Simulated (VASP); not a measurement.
# Al2Ru (P1) in VASP: further runs, part 2 of 2

VASP 6.6.1. The steps go on from the part before.

## 3. Single point, r2SCAN

File POSCAR:

```
Al2Ru
1.0
    0.0529171655      3.9973273993      4.2901603360
    2.4116476635      0.0228694021      4.2977297097
    2.3629294666      3.9769337790      0.0468751789
Al Ru
4 2
Direct
    0.0890265550      0.4259200438      0.0860103818
    0.4478321140      0.0624033042      0.3702542786
    0.1895570851      0.8171346838      0.1546400665
    0.7781889778      0.1697987011      0.8929503318
    0.7401826596      0.7465081934      0.7642399612
    0.5098601743      0.4707150283      0.4832243085
```

File INCAR.step1:

```
  PREC = Accurate
  ENCUT = 520
  ISMEAR = 0
  SIGMA = 0.01
  LREAL = F
  LASPH = T
  NELM = 80
  NBANDS = 29
  GGA = PE
  ALGO = Normal
  EDIFF = 1E-4
  LWAVE = T
  LCHARG = F
```

File INCAR.step2:

```
  PREC = Accurate
  ENCUT = 520
  EDIFF = 1E-6
  ISMEAR = 0
  SIGMA = 0.01
  LREAL = F
  LASPH = T
  NELM = 80
  ALGO = Normal
  ISIF = 2
  LWAVE = F
  LCHARG = F
  METAGGA = R2SCAN
  LMIXTAU = T
  NBANDS = 29
  ISTART = 1
```

File KPOINTS:

```
regular mesh
0
Gamma
  2 2 2
```

Potentials or basis: VASP PAW PBE potentials, release 64 (Al, Ru_pv).

The run is started by

```sh
cat potpaw_PBE.64/Al/POTCAR potpaw_PBE.64/Ru_pv/POTCAR > POTCAR
cp INCAR.step1 INCAR
mpirun -np 1 vasp_std > vasp.out
cp INCAR.step2 INCAR
mpirun -np 1 vasp_std > vasp.out
```

OUTCAR:

```text
PREC = Accurate
   ENCUT = 520
   EDIFF = 1E-6
   ISMEAR = 0
   LREAL = F
   LASPH = T
   NELM = 80
   ISIF = 2
   METAGGA = R2SCAN
   ISTART = 1

 ion  position               nearest neighbor table
   1  0.089  0.426  0.086-   6 2.46   3 2.49   2 2.56   2 2.59   6 2.60   3 2.62   5 2.67   5 2.70
                             5 2.71   4 2.90   2 2.92   4 3.03   4 3.35   4 3.35
   2  0.448  0.062  0.370-   4 2.12   6 2.49   5 2.51   1 2.56   1 2.59   6 2.64   5 2.74   5 2.83
                             4 2.86   1 2.92   3 3.09   3 3.12   3 3.17   3 3.23
   3  0.190  0.817  0.155-   5 2.39   1 2.49   4 2.52   6 2.58   5 2.61   1 2.62   4 2.70   6 2.71
                             6 2.79   4 2.89   2 3.09   2 3.12   2 3.17   2 3.23
   4  0.778  0.170  0.893-   2 2.12   6 2.47   5 2.48   3 2.52   5 2.63   3 2.70   6 2.71   2 2.86
                             3 2.89   1 2.90   6 2.91   1 3.03   1 3.35   1 3.35
[... 458 lines left out ...]
  external PRESSURE =     124.7659810 kB  Pullay stress =       0.0000000 kB

 VOLUME and BASIS-vectors are now :
 -----------------------------------------------------------------------------
  energy-cutoff  :      520.00
  volume of cell :       80.15
      direct lattice vectors                 reciprocal lattice vectors
     0.052917166  3.997327399  4.290160336    -0.213227608  0.125288575  0.118984818
     2.411647664  0.022869402  4.297729710     0.210527674 -0.126444871  0.115217377
     2.362929467  3.976933779  0.046875179     0.213110393  0.126246072 -0.120257528

 POSITION                                       TOTAL-FORCE (eV/Angst)
 -----------------------------------------------------------------------------------
      1.23512      0.70767      2.21646        -0.817416     -0.912184     -1.509675
      1.04908      3.26404      2.20682         3.229853      2.236474     -5.225539
      2.34608      1.39140      4.33230         1.779880     -0.251901      0.070551
      2.56065      6.66576      4.11016        -3.699414     -1.549253      5.131426
      3.64533      6.01516      6.41962        -1.307943     -0.467647      0.549996
      2.30400      3.97059      4.23304         0.815040      0.944511      0.983241
 -----------------------------------------------------------------------------------
    total drift:                               -0.000259      0.000963      0.000342

  FREE ENERGIE OF THE ION-ELECTRON SYSTEM (eV)
  ---------------------------------------------------
  free  energy   TOTEN  =       -80.7183491870 eV

  energy  without entropy=      -80.7183491870  energy(sigma->0) =      -80.71834919
```

OUTCAR.step1:

```text
PREC = Accurate
   ENCUT = 520
   ISMEAR = 0
   LREAL = F
[... 487 lines left out ...]
      2.34608      1.39140      4.33230         1.730062     -0.287508      0.040596
      2.56065      6.66576      4.11016        -3.610805     -1.495382      5.023835
      3.64533      6.01516      6.41962        -1.326587     -0.453266      0.542214
      2.30400      3.97059      4.23304         0.820907      0.933703      0.976790
 -----------------------------------------------------------------------------------
    total drift:                               -0.001800      0.000199      0.000514

  FREE ENERGIE OF THE ION-ELECTRON SYSTEM (eV)
  ---------------------------------------------------
  free  energy   TOTEN  =       -35.8577262405 eV

  energy  without entropy=      -35.8577262402  energy(sigma->0) =      -35.85772624
```

It took 86 s on 1 thread of Intel Xeon Platinum 8488C (Sapphire Rapids), shared host; peak memory 0.25 GiB.

Results:

```yaml
Free_energy: -80.7183 eV
Pressure: 12.5 GPa
Largest_force: 6.538 eV/Å
Band_gap_on_the_k_mesh: 0.13 eV, indirect (least direct gap 1.01 eV)
```

Forces in eV/Å, atoms in the order of the input:
```
Al  -0.817 -0.912 -1.510
Al   3.230  2.236 -5.226
Al   1.780 -0.252  0.071
Al  -3.699 -1.549  5.131
Ru  -1.308 -0.468  0.550
Ru   0.815  0.945  0.983
```

Caveat: the k points lie up to 0.87 Å⁻¹ apart; the PAW data sets were made with another functional, which shifts forces and pressure a little.

## 4. Single point, r2SCAN

POSCAR is that of step 3.

File INCAR.step1:

```
  PREC = Accurate
  ENCUT = 520
  ISMEAR = 0
  SIGMA = 0.01
  LREAL = False
  LASPH = True
  NELM = 60
  NBANDS = 29
  GGA = PE
  ALGO = Normal
  EDIFF = 1E-4
  LWAVE = True
  LCHARG = False
```

File INCAR.step2:

```
  PREC = Accurate
  ENCUT = 520
  EDIFF = 1E-6
  ISMEAR = 0
  SIGMA = 0.01
  LREAL = False
  LASPH = True
  NELM = 60
  ALGO = Normal
  ISIF = 2
  LWAVE = False
  LCHARG = False
  METAGGA = R2SCAN
  LMIXTAU = True
  NBANDS = 29
  ISTART = 1
```

File KPOINTS:

```
regular mesh
0
Gamma
  4 4 4
```

Potentials or basis: VASP PAW PBE potentials, release 64 (Al, Ru_pv).

The run is started by

```sh
cat potpaw_PBE.64/Al/POTCAR potpaw_PBE.64/Ru_pv/POTCAR > POTCAR
cp INCAR.step1 INCAR
mpirun -np 1 vasp_std > vasp.out
cp INCAR.step2 INCAR
mpirun -np 1 vasp_std > vasp.out
```

OUTCAR:

```text
PREC = Accurate
   ENCUT = 520
   EDIFF = 1E-6
   ISMEAR = 0
   LREAL = False
   LASPH = True
   NELM = 60
   ISIF = 2
   METAGGA = R2SCAN
   ISTART = 1

 ion  position               nearest neighbor table
   1  0.089  0.426  0.086-   6 2.46   3 2.49   2 2.56   2 2.59   6 2.60   3 2.62   5 2.67   5 2.70
                             5 2.71   4 2.90   2 2.92   4 3.03   4 3.35   4 3.35
   2  0.448  0.062  0.370-   4 2.12   6 2.49   5 2.51   1 2.56   1 2.59   6 2.64   5 2.74   5 2.83
                             4 2.86   1 2.92   3 3.09   3 3.12   3 3.17   3 3.23
   3  0.190  0.817  0.155-   5 2.39   1 2.49   4 2.52   6 2.58   5 2.61   1 2.62   4 2.70   6 2.71
                             6 2.79   4 2.89   2 3.09   2 3.12   2 3.17   2 3.23
[... 990 lines left out ...]
  in kB       54.8991701     68.8536723    227.5314837     -7.1506953    -44.3527627    -82.3460578
  external PRESSURE =     117.0947754 kB  Pullay stress =       0.0000000 kB

 VOLUME and BASIS-vectors are now :
 -----------------------------------------------------------------------------
  energy-cutoff  :      520.00
  volume of cell :       80.15
      direct lattice vectors                 reciprocal lattice vectors
     0.052917166  3.997327399  4.290160336    -0.213227608  0.125288575  0.118984818
     2.411647664  0.022869402  4.297729710     0.210527674 -0.126444871  0.115217377
     2.362929467  3.976933779  0.046875179     0.213110393  0.126246072 -0.120257528

 POSITION                                       TOTAL-FORCE (eV/Angst)
 -----------------------------------------------------------------------------------
      1.23512      0.70767      2.21646        -0.771492     -0.921291     -1.503359
      1.04908      3.26404      2.20682         3.156365      2.234026     -5.214373
      2.34608      1.39140      4.33230         1.745422     -0.300952      0.025830
      2.56065      6.66576      4.11016        -3.627886     -1.506750      5.144722
      3.64533      6.01516      6.41962        -1.235410     -0.401257      0.523949
      2.30400      3.97059      4.23304         0.733002      0.896224      1.023232
 -----------------------------------------------------------------------------------
    total drift:                               -0.000332      0.001023      0.000284

  FREE ENERGIE OF THE ION-ELECTRON SYSTEM (eV)
  ---------------------------------------------------
  free  energy   TOTEN  =       -80.8637795332 eV

  energy  without entropy=      -80.8637795332  energy(sigma->0) =      -80.86377953
```

OUTCAR.step1:

```text
PREC = Accurate
   ENCUT = 520
   ISMEAR = 0
   LREAL = False
   LASPH = True
[... 1017 lines left out ...]
      2.34608      1.39140      4.33230         1.700213     -0.344670     -0.004390
      2.56065      6.66576      4.11016        -3.537843     -1.445575      5.033070
      3.64533      6.01516      6.41962        -1.264953     -0.390534      0.523446
      2.30400      3.97059      4.23304         0.745436      0.887461      1.013216
 -----------------------------------------------------------------------------------
    total drift:                               -0.004009      0.000734      0.002723

  FREE ENERGIE OF THE ION-ELECTRON SYSTEM (eV)
  ---------------------------------------------------
  free  energy   TOTEN  =       -35.9797310596 eV

  energy  without entropy=      -35.9797310596  energy(sigma->0) =      -35.97973106
```

Wall time 5.5 min (1 thread of Intel Xeon Platinum 8488C (Sapphire Rapids), shared host); peak memory 0.29 GiB.

Results:

```
Free energy            : -80.8638 eV
Pressure               : 11.7 GPa
Largest force          : 6.492 eV/Å
Band gap on the k mesh : 0.15 eV, indirect (least direct gap 1.02 eV)
```

Forces on the atoms (eV/Å):
```
Al  -0.771 -0.921 -1.503
Al   3.156  2.234 -5.214
Al   1.745 -0.301  0.026
Al  -3.628 -1.507  5.145
Ru  -1.235 -0.401  0.524
Ru   0.733  0.896  1.023
```

Caveat: the k points lie up to 0.43 Å⁻¹ apart; the PAW data sets were made with another functional, which shifts forces and pressure a little. A k mesh can miss the band edges.

## 5. Overview

```csv
k mesh,gap on the mesh (eV),pressure (GPa),largest force (eV/Å)
1 × 1 × 1,1.44,16.1,6.71
2 × 2 × 2,0.13,12.5,6.54
4 × 4 × 4,0.15,11.7,6.49
```

Alike in all rows: task single point; level r2SCAN; potentials or basis VASP PAW PBE potentials, release 64 (Al, Ru_pv); no spin polarisation; cell as given; cutoff (eV) 520; smearing gaussian 0.01 eV.

Caveats: all runs use coarse meshes; the PAW data sets were made with another functional, which shifts forces and pressure a little.

Absolute energies hang on the potentials; compare differences alone.
